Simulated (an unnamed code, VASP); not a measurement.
## Mn3Si: VASP beside the unnamed code

```
CELL_PARAMETERS angstrom
0.00000 2.86100 2.86100
2.86100 0.00000 2.86100
2.86100 2.86100 0.00000
ATOMIC_POSITIONS crystal
Mn 0.50000 0.50000 0.50000
Mn 0.25000 0.25000 0.25000
Mn 0.75000 0.75000 0.75000
Si 0.00000 0.00000 0.00000
```

Alike in both runs: task single point; functional LDA; k mesh 10 × 10 × 10; occupations fermi-dirac, width 0.05 eV; collinear spin.

```csv
,VASP,unnamed code
version,VASP 6.6.1,unnamed code
potentials or method,"VASP PAW LDA potentials, release 64 (Mn_pv, Si), cutoff 520 eV","all-electron LAPW, scalar-relativistic"
```

The unnamed code gave:

```
pressure (GPa)                                                : -23.4
net moment per atom (μB)                                      : 0.26
size of the moment on the site where the two differ most (μB) : 2.43
```

Question: What did VASP give for the same quantities?

Answer: Pressure (GPa): -24.0; net moment per atom (μB): 0.27; size of the moment on the site where the two differ most (μB): 2.29.

LDA's correlation is that of Perdew and Zunger in VASP and of Perdew and Wang (1992) in the unnamed code. Site moments also hang on the region over which each program counts them. The unnamed code ran all-electron here, and VASP with PAW potentials.

Cost of the runs:

|  | VASP | unnamed code |
| --- | --- | --- |
| wall time | not given | 70 s |
| run on | 1 core | 2 threads |
| processor | Intel Xeon 6975P-C (Granite Rapids) | Arm Neoverse V1 |
| launch command | `mpirun -np 1 vasp_std > vasp.out` | `dft run input.yaml --threads 2 --pin off --max-ram 6144MiB --backend cpu --events-out ev --progress --plain --runs-dir out` |

Each time is that of a single run on a host shared with other jobs, which can slow it. A run may also have computed things that aren't shown. The unnamed code was a development build. These times show the scale of the cost.
